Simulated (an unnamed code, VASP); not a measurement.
TaC in VASP and in the unnamed code

```
Ta C
1.0
     0.00000    2.22300    2.22300
     2.22300    0.00000    2.22300
     2.22300    2.22300    0.00000
Ta C
1 1
Direct
  0.00000 0.00000 0.00000
  0.50000 0.50000 0.50000
```

Alike in both runs: task single point; functional revPBE; k mesh 10 × 10 × 10; occupations fermi-dirac, width 0.05 eV; no spin polarisation.

|  | VASP | unnamed code |
| --- | --- | --- |
| version | VASP 6.6.1 | unnamed code |
| potentials or method | VASP PAW PBE potentials, release 64 (Ta_pv, C) | unnamed-code PAW |
| plane-wave cutoff (eV) | 600 | 420 |
| valence electrons in the cell | 15 | 17 |

```csv
,VASP,unnamed code,unnamed code less VASP
gap on the k mesh at the Fermi level (eV),none,none,-
pressure (GPa),10.3,9.8,-0.57
```

VASP's potentials were made for PBE, not for revPBE. A gap of «none» marks a metal or a gap that the smearing closes. VASP's potentials hold 15 valence electrons a cell and the unnamed code's 17, so a difference there can come from the potentials and not from the codes.

Neither program's run includes spin-orbit coupling.

Time and hardware:

- unnamed code: 0.6 s of wall time on 2 threads of an Arm Neoverse V2, started by `dft run input.yaml --threads 2 --pin off --max-ram 5120MiB --backend cpu --events-out ev --progress --plain --runs-dir out`.

Each time is that of a single run on a host shared with other jobs, which can slow it. A run may also have computed things that aren't shown. The unnamed code was a development build. These times show the scale of the cost.
